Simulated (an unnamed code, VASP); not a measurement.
## One calculation of P, two programs

The input POSCAR:

```
P
1.0
   -1.6238496414      2.4145584358      1.7102286049
    1.6238496414     -2.4145584358      1.7102286049
    1.6238496414      2.4145584358     -1.7102286049
P
2
Direct
    0.8033091100      0.0533091100      0.7500000000
    0.1966908900      0.9466908900      0.2500000000
```

INCAR.step1

```
SYSTEM = P
  PREC = Accurate
  ENCUT = 520
  ISMEAR = 0
  SIGMA = 0.15
  LREAL = .FALSE.
  LASPH = .TRUE.
  NELM = 100
  NBANDS = 12
  GGA = PE
  ALGO = Normal
  EDIFF = 1E-4
  LWAVE = .TRUE.
  LCHARG = .FALSE.
```

File INCAR.step2:

```
SYSTEM = P
  PREC = Accurate
  ENCUT = 520
  EDIFF = 1E-7
  ISMEAR = 0
  SIGMA = 0.15
  LREAL = .FALSE.
  LASPH = .TRUE.
  NELM = 100
  ALGO = Normal
  ISIF = 2
  LWAVE = .FALSE.
  LCHARG = .FALSE.
  METAGGA = R2SCAN
  LMIXTAU = .TRUE.
  NBANDS = 12
  ISTART = 1
```

The input KPOINTS:

```
Automatic mesh
0
G
  18 18 18
  0 0 0
```

Input for the unnamed code:

```yaml
crystal:
  lattice:
    - [-1.6238496414, 2.4145584358, 1.7102286049]
    - [1.6238496414, -2.4145584358, 1.7102286049]
    - [1.6238496414, 2.4145584358, -1.7102286049]
  atoms:
    - { symbol: P, position: [0.80330911, 0.05330911, 0.75] }
    - { symbol: P, position: [0.19669089, 0.94669089, 0.25] }
basis:
  ecutwfc: 500
kpoints:
  mp_grid: { grid: [18, 18, 18] }
hamiltonian:
  xc: r2scan
scf:
  occupations: { method: gaussian, width: 0.15 }
output:
  forces: true
  stress: true
  eigenvalues: true
```

Change from the starting cell: strain -0.040 along x and y, -0.080 along z, atoms carried along.

Alike in both runs: task single point; functional r2SCAN; k mesh 18 × 18 × 18; occupations gaussian, width 0.15 eV; no spin polarisation.

|  | VASP | unnamed code |
| --- | --- | --- |
| version | VASP 6.6.1 | unnamed code |
| potentials or method | VASP PAW PBE potentials, release 64 (P) | scalar-relativistic, plane waves, PAW |
| plane-wave cutoff (eV) | 520 | 500 |
| valence electrons in the cell | 10 | 10 |

```csv
,VASP,unnamed code,unnamed code less VASP
gap on the k mesh at the Fermi level (eV),none,none,-
pressure (GPa),23.5,24.3,+0.89
"traceless stress, the component that is largest in VASP (GPa)",-11.02,-11.61,-0.592
rms of the force components (eV/Å),1.003,1.083,+0.0801
```

VASP's potentials were made for PBE, not for r2SCAN. Atom by atom the forces differ by 0.080 eV/Å (rms over components). A gap of «none» marks a metal or a gap that the smearing closes. With one functional, cell and mesh, what is left measures potentials, basis and numerics.

How long it took:

|  | unnamed code | VASP |
| --- | --- | --- |
| wall time | 37 s | not given |
| run on | 1 thread | 1 core |
| processor | AMD EPYC (Zen 3) | virtual AMD Turin |
| launch command | `dft run input.yaml --threads 1 --pin off --max-ram 2560MiB --backend cpu --events-out ev --progress --plain --runs-dir out` | `mpirun -np 1 vasp_std > vasp.out` |

Each run was timed once on a host shared with other jobs, which can slow it. A time includes anything else that the run computed. The unnamed code was a development build.
